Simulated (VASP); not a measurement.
# CdSe in VASP: single point with PBEsol

Aim: the single point of CdSe with PBEsol.

Everything below comes from runs of VASP 6.6.1. Logs are shortened: lines on timing, memory, paths and dates and some standing lists are left out, and cuts for length are marked.

## 1. The cell of the first run

The cell holds a slab with vacuum, 16 atoms: a = 4.303 Å, b = 7.019 Å, c = 22.895 Å, α = 90.00°, β = 90.00°, γ = 90.00°.

## 2. Single point, PBEsol

The input, INCAR:

```
SYSTEM = CdSe
  PREC = Accurate
  ENCUT = 400
  EDIFF = 1E-6
  ISMEAR = 0
  SIGMA = 0.05
  LREAL = .FALSE.
  LASPH = .TRUE.
  NELM = 120
  ALGO = Normal
  ISIF = 2
  LWAVE = .FALSE.
  LCHARG = .TRUE.
  LDIPOL = .TRUE.
  IDIPOL = 3
  DIPOL = 0.5 0.5 0.500
  GGA = PS
  LELF = .TRUE.
  LVHAR = .TRUE.
  LVACPOTAV = .TRUE.
  NBANDS = 86
  GGA_COMPAT = .FALSE.
  NELMDL = -8
```

The input, KPOINTS:

```
Automatic mesh
0
G
  6 4 1
  0 0 0
```

The input, POSCAR:

```
CdSe
1.0
    4.3027511750      0.0000000000      0.0000000000
    0.0000000000      7.0188752720      0.0000000000
    0.0000000000      0.0000000000     22.8953735540
Cd Se
8 8
Direct
    0.0000000000      0.0591557362      0.2571761913
    0.5000000000      0.4859571702      0.2769591312
    0.5000000000      0.9950988843      0.3946794270
    0.9999999999      0.4927981542      0.4429233708
    1.0000000000      0.9927981039      0.5570766283
    0.5000000000      0.4950988419      0.6053205672
    0.5000000000      0.9859570804      0.7230408662
    0.0000000000      0.5591556470      0.7428238082
    0.0000000000      0.3948435603      0.2183847312
    0.5000000000      0.8713364609      0.2849902519
    0.5000000000      0.3715379799      0.3882711261
    0.0000000000      0.8692723210      0.4480978963
    0.9999999999      0.3692722796      0.5519021009
    0.5000000000      0.8715379257      0.6117288749
    0.5000000000      0.3713363822      0.7150097484
    0.0000000000      0.8948434726      0.7816152688
```

Potentials or basis: VASP PAW PBE potentials, release 64 (Cd, Se).

Started as:

```console
cat potpaw_PBE.64/Cd/POTCAR potpaw_PBE.64/Se/POTCAR > POTCAR
mpirun -np 1 vasp_std > vasp.out
```

OUTCAR:

```text
SYSTEM = CdSe
   PREC = Accurate
   ENCUT = 400
   EDIFF = 1E-6
   ISMEAR = 0
   LREAL = .FALSE.
   LASPH = .TRUE.
   NELM = 120
   ISIF = 2
   GGA = PS
   NELMDL = -8

 ion  position               nearest neighbor table
   1  0.000  0.059  0.257-   9 2.52  10 2.60  10 2.60   2 3.72   2 3.72
   2  0.500  0.486  0.277-   9 2.61   9 2.61  11 2.67  10 2.71   1 3.72   1 3.72
   3  0.500  0.995  0.395-  12 2.63  12 2.63  11 2.65  10 2.66
   4  1.000  0.493  0.443-  11 2.63  11 2.63  13 2.64  12 2.65
   5  0.000  0.993  0.557-  14 2.63  14 2.63  12 2.64  13 2.65
   6  0.500  0.495  0.605-  13 2.63  13 2.63  14 2.65  15 2.66
   7  0.500  0.986  0.723-  16 2.61  16 2.61  14 2.67  15 2.71   8 3.72   8 3.72
   8  0.000  0.559  0.743-  16 2.52  15 2.60  15 2.60   7 3.72   7 3.72
   9  0.000  0.395  0.218-   1 2.52   2 2.61   2 2.61
  10  0.500  0.871  0.285-   1 2.60   1 2.60   3 2.66   2 2.71
  11  0.500  0.372  0.388-   4 2.63   4 2.63   3 2.65   2 2.67
  12  0.000  0.869  0.448-   3 2.63   3 2.63   5 2.64   4 2.65
  13  1.000  0.369  0.552-   6 2.63   6 2.63   4 2.64   5 2.65
  14  0.500  0.872  0.612-   5 2.63   5 2.63   6 2.65   7 2.67
  15  0.500  0.371  0.715-   8 2.60   8 2.60   6 2.66   7 2.71
  16  0.000  0.895  0.782-   8 2.52   7 2.61   7 2.61

  LATTYP: Found a simple orthorhombic cell.
 ALAT       =     4.3027511750
 B/A-ratio  =     1.6312528860
 C/A-ratio  =     5.3211009939

  Lattice vectors:

 A1 = (   4.3027511750,   0.0000000000,   0.0000000000)
 A2 = (   0.0000000000,   7.0188752720,   0.0000000000)
 A3 = (   0.0000000000,   0.0000000000,  22.8953735540)

Analysis of symmetry for initial positions (statically):
=====================================================================
 Subroutine PRICEL returns:
 Original cell was already a primitive cell.

 Routine SETGRP: Setting up the symmetry group for a
 simple orthorhombic supercell.

 Subroutine GETGRP returns: Found  4 space group operations
 (whereof  2 operations were pure point group operations)
 out of a pool of  8 trial point group operations.

The static configuration has the point symmetry C_1h.
 The point group associated with its full space group is C_2v.

Analysis of symmetry for dynamics (positions and initial velocities):
=====================================================================
 Subroutine PRICEL returns:
 Original cell was already a primitive cell.

 Routine SETGRP: Setting up the symmetry group for a
 simple orthorhombic supercell.

 Subroutine GETGRP returns: Found  4 space group operations
 (whereof  2 operations were pure point group operations)
 out of a pool of  8 trial point group operations.

The dynamic configuration has the point symmetry C_1h.
 The point group associated with its full space group is C_2v.

 Subroutine INISYM returns: Found  4 space group operations
 (whereof  2 operations are pure point group operations),
 and found     1 'primitive' translations

----------------------------------------------------------------------------------------

                                     Primitive cell

  volume of cell :     691.4511

  direct lattice vectors                    reciprocal lattice vectors
     4.302751175  0.000000000  0.000000000     0.232409442  0.000000000  0.000000000
     0.000000000  7.018875272  0.000000000     0.000000000  0.142472969  0.000000000
     0.000000000  0.000000000 22.895373554     0.000000000  0.000000000  0.043676946

  length of vectors
     4.302751175  7.018875272 22.895373554     0.232409442  0.142472969  0.043676946

  position of ions in fractional coordinates (direct lattice)
     0.000000000  0.059155736  0.257176191
     0.500000000  0.485957170  0.276959131
     0.500000000  0.995098884  0.394679427
     1.000000000  0.492798154  0.442923371
     0.000000000  0.992798104  0.557076628
     0.500000000  0.495098842  0.605320567
[... 8 lines left out ...]
     0.500000000  0.371336382  0.715009748
     0.000000000  0.894843473  0.781615269

  ion indices of the primitive-cell ions
   primitive index   ion index
                 1           1
                 2           2
                 3           3
                 4           4
                 5           5
                 6           6
[... 8 lines left out ...]
                15          15
                16          16

----------------------------------------------------------------------------------------

 KPOINTS: Automatic mesh

Automatic generation of k-mesh.
 Grid dimensions read from file:
 generate k-points for:    6    4    1

 Generating k-lattice:

  Cartesian coordinates                     Fractional coordinates (reciprocal lattice)
     0.038734907  0.000000000  0.000000000     0.166666667  0.000000000  0.000000000
     0.000000000  0.035618242  0.000000000     0.000000000  0.250000000  0.000000000
     0.000000000  0.000000000  0.043676946     0.000000000  0.000000000  1.000000000

  Length of vectors
     0.038734907  0.035618242  0.043676946

  Shift w.r.t. Gamma in fractional coordinates (k-lattice)
     0.000000000  0.000000000  0.000000000

 Subroutine IBZKPT returns following result:
 ===========================================

 Found     12 irreducible k-points:

 Following reciprocal coordinates:
            Coordinates               Weight
  0.000000  0.000000  0.000000      1.000000
  0.166667  0.000000  0.000000      2.000000
  0.333333  0.000000  0.000000      2.000000
  0.500000  0.000000  0.000000      1.000000
  0.000000  0.250000  0.000000      2.000000
  0.166667  0.250000  0.000000      4.000000
  0.333333  0.250000  0.000000      4.000000
  0.500000  0.250000  0.000000      2.000000
  0.000000  0.500000  0.000000      1.000000
  0.166667  0.500000  0.000000      2.000000
  0.333333  0.500000  0.000000      2.000000
  0.500000  0.500000  0.000000      1.000000
   k-points           NKPTS =     12   k-points in BZ     NKDIM =     12   number of bands    NBANDS=     86
   number of dos      NEDOS =    301   number of ions     NIONS =     16
   total plane-waves  NPLWV = 201600
   dimension x,y,z NGX =    28 NGY =   48 NGZ =  150
   dimension x,y,z NGXF=    56 NGYF=   96 NGZF=  300
   ions per type =               8   8
   NGX,Y,Z   is equivalent  to a cutoff of  10.82, 11.37, 10.89 a.u.
   NGXF,Y,Z  is equivalent  to a cutoff of  21.64, 22.74, 21.78 a.u.
 SYSTEM =  CdSe
   PREC   = accura    normal or accurate (medium, high low for compatibility)
   ISTART =      0    job   : 0-new  1-cont  2-samecut
   ICHARG =      2    charge: 1-file 2-atom 10-const
   ISPIN  =      1    spin polarized calculation?
   LNONCOLLINEAR =      F non collinear calculations
   LSORBIT =      F    spin-orbit coupling
   LASPH  =      T    aspherical Exc in radial PAW
   ENCUT  =  400.0 eV  29.40 Ry    5.42 a.u.   7.02 11.45 37.34*2*pi/ulx,y,z
   NELM   =    120;   NELMIN=  2; NELMDL= -8     # of ELM steps
   EDIFF  = 0.1E-05   stopping-criterion for ELM
   LREAL  =      F    real-space projection
   EDIFFG = 0.1E-04   stopping-criterion for IOM
   NSW    =      0    number of steps for IOM
   IBRION =     -1    ionic relax: 0-MD 1-quasi-New 2-CG
   NFREE  =      0    steps in history (QN), initial steepest desc. (CG)
   ISIF   =      2    stress and relaxation
   ISYM   =      2    0-nonsym 1-usesym 2-fastsym
   POTIM  = 0.5000    time-step for ionic-motion
   TEBEG  =    0.0;   TEEND  =   0.0 temperature during run
   PSTRESS=    0.0 pullay stress
   NELECT =     144.0000    total number of electrons
   NUPDOWN=      -1.0000    fix difference up-down
   EMIN   =  10.00;   EMAX   =-10.00  energy-range for DOS
   EFERMI =   0.00;   METHOD = LEGACY
   ISMEAR =     0;   SIGMA  =   0.05  broadening in eV -4-tet -1-fermi 0-gaus
   EFERMI_NEDOS =   21; number of points for ismear=-14 and -15
   IALGO  =     38    algorithm
   IMIX   =      4    mixing-type and parameters
     AMIX     =   0.40;   BMIX     =  1.00
     AMIX_MAG =   1.60;   BMIX_MAG =  1.00
  volume/ion in A,a.u.               =      43.22       291.63
  Fermi-wavevector in a.u.,A,eV,Ry     =   0.970380  1.833752 12.811754  0.941637
  Thomas-Fermi vector in A             =   2.100510
   LORBIT       =      0    0 simple, 1 ext, 2 COOP (PROOUT), +10 PAW based schemes
   GGA     = PS    functional components
   LHFCALC =     F    Hartree Fock is set to
   AEXX    =    0.0000 exact exchange contribution
   IVDW    =     0    specifies the selected vdW correction
   LEPSILON=     F    determine dielectric tensor
   LRPA    =     F    only Hartree local field effects (RPA)
 non-spin polarized calculation
 Gauss-broadening in eV      SIGMA  =   0.05
  energy-cutoff  :      400.00
  volume of cell :      691.45
 maximum number of plane-waves:     12614
   NGX = 15   NGY = 23   NGZ = 75

 number of electron     143.9999974 magnetization

 dipolmoment           0.000000      0.000000      0.000002 electrons x Angstroem

 Free energy of the ion-electron system (eV)
  ---------------------------------------------------
  ext. energy  EPLUGINS =         0.00000000
  ---------------------------------------------------
  free energy    TOTEN  =       -48.25042168 eV

  energy without entropy =      -48.25042168  energy(sigma->0) =      -48.25042168

 E-fermi :  -1.2067     XC(G=0):  -6.3407

 val. band max:       -1.4293901432   @ k =   0.0000   0.0000   0.0000
 cond. band min:      -0.4168683700   @ k =   0.0000   0.0000   0.0000
 fundamental gap:      1.0125217732
 Fermi energy:        -1.2067267661

 k-point     1 :       0.0000    0.0000    0.0000
  band No.  band energies     occupation
      1     -14.0611      2.00000
      2     -13.9751      2.00000
      3     -13.8483      2.00000
      4     -13.7306      2.00000
      5     -13.6655      2.00000
      6     -13.6007      2.00000
[... 1033 lines left out ...]
     83       3.1507      0.00000
     84       3.1507      0.00000
 [bands above 84 left out]

------------------------ aborting loop because EDIFF is reached ----------------------------------------

  FORCE on cell =-STRESS in cart. coord.  units (eV):
  Direction    XX          YY          ZZ          XY          YZ          ZX
  --------------------------------------------------------------------------------------
  -------------------------------------------------------------------------------------
  Total       -1.6788566     -0.5068812     -0.3001868      0.0000000      0.0000000      0.0000000
  in kB       -3.8901174     -1.1745061     -0.6955698      0.0000000      0.0000000      0.0000000
  external PRESSURE =      -1.9200644 kB  Pullay stress =       0.0000000 kB

 VOLUME and BASIS-vectors are now :
 -----------------------------------------------------------------------------
  energy-cutoff  :      400.00
  volume of cell :      691.45
      direct lattice vectors                 reciprocal lattice vectors
     4.302751175  0.000000000  0.000000000     0.232409442  0.000000000  0.000000000
     0.000000000  7.018875272  0.000000000     0.000000000  0.142472969  0.000000000
     0.000000000  0.000000000 22.895373554     0.000000000  0.000000000  0.043676946

 POSITION                                       TOTAL-FORCE (eV/Angst)
 -----------------------------------------------------------------------------------
      0.00000      0.41521      5.88814         0.000000     -0.014497     -0.002775
      2.15138      3.41087      6.34108         0.000000      0.004986      0.005084
      2.15138      6.98447      9.03633         0.000000      0.001438      0.002799
      4.30275      3.45889     10.14090         0.000000      0.001428      0.001280
      0.00000      6.96833     12.75448         0.000000      0.001428     -0.001280
      2.15138      3.47504     13.85904         0.000000      0.001438     -0.002799
[... 8 lines left out ...]
      2.15138      2.60636     16.37042         0.000000     -0.024238      0.010822
      0.00000      6.28079     17.89537         0.000000      0.031234      0.054093
 -----------------------------------------------------------------------------------
    total drift:                                0.000000     -0.001596      0.000159

  FREE ENERGIE OF THE ION-ELECTRON SYSTEM (eV)
  ---------------------------------------------------
  free  energy   TOTEN  =       -48.2504216829 eV

  energy  without entropy=      -48.2504216828  energy(sigma->0) =      -48.25042168

 vacuum level on the upper side and lower side of the slab         4.250         4.250
```

Wall time 30 min (1 thread of Intel Xeon 8259CL, shared host); peak memory 0.69 GiB.

What came out:

```yaml
Free_energy: -48.2504 eV
Largest_force: 0.062 eV/Å
Band_gap_on_the_k_mesh: 1.01 eV
```

Forces in eV/Å, atoms in the order of the input:
```
Cd   0.000 -0.014 -0.003
Cd   0.000  0.005  0.005
Cd   0.000  0.001  0.003
Cd   0.000  0.001  0.001
Cd   0.000  0.001 -0.001
Cd   0.000  0.001 -0.003
Cd   0.000  0.005 -0.005
Cd   0.000 -0.014  0.003
Se   0.000  0.031 -0.054
Se   0.000 -0.024 -0.011
Se   0.000  0.001 -0.005
Se   0.000 -0.001  0.003
Se   0.000 -0.001 -0.003
Se   0.000  0.001  0.005
Se   0.000 -0.024  0.011
Se   0.000  0.031  0.054
```

Levels at points of the mesh, in eV from the valence-band top:
| k point | band 70 | band 71 | band 72 | band 73 | band 74 | band 75 |
| --- | --- | --- | --- | --- | --- | --- |
| (0.00, 0.00, 0.00) | -0.18 | -0.10 | 0.00 | 1.01 | 1.71 | 2.41 |
| (0.50, 0.00, 0.00) | -0.98 | -0.89 | -0.84 | 3.14 | 3.21 | 3.23 |
| (0.00, 0.50, 0.00) | -0.44 | -0.40 | -0.40 | 2.41 | 2.41 | 2.57 |
| (0.50, 0.50, 0.00) | -1.24 | -1.04 | -1.04 | 2.83 | 2.83 | 3.08 |

Caveat: the PAW data sets were made with another functional, which shifts forces and pressure a little.
